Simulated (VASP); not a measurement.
AcAs:

```
Ac As
1.0
     0.00000    3.52584    3.52584
     3.52584    0.00000    3.52584
     3.52584    3.52584    0.00000
Ac As
1 1
Direct
  0.00000 0.00000 0.00000
  0.25000 0.25000 0.25000
```

Base run:

| Quantity | Value |
| --- | --- |
| Program | VASP 6.6.1 |
| Functional | PBEsol |
| Potentials or basis | VASP PAW PBE potentials, release 64 (Ac, As) |
| Cutoff | 500 eV |
| k mesh | 6 × 6 × 6 |
| Occupations | gaussian, width 0.05 eV |
| Spin | no spin polarisation |

Its results: band gap on the k mesh 0.99 eV (least direct gap 1.41 eV); pressure -1.4 GPa.

Q: The run is repeated on the same cell with these changes: functional from PBEsol to PBE. What comes out?

A: Band gap on the k mesh 1.10 eV (least direct gap 1.49 eV); pressure 0.0 GPa.

PBE binds less tightly than PBEsol, so the same cell stands under more pressure.

Caveats: spin-orbit coupling is left out, which moves the levels of the heavy elements; the PAW data sets were made with another functional, which shifts forces and pressure a little (at least some runs).

A k mesh can miss the band edges.

Wall times with 2 atoms in the input: PBEsol single point, 38 s; PBE single point, 43 s. They ran on one MPI rank of AMD EPYC 7R43 (Zen 3). Launch command: `mpirun -np 1 vasp_std > vasp.out`. The times give a sense of scale, and aren't a controlled comparison. The hosts were shared with other jobs.
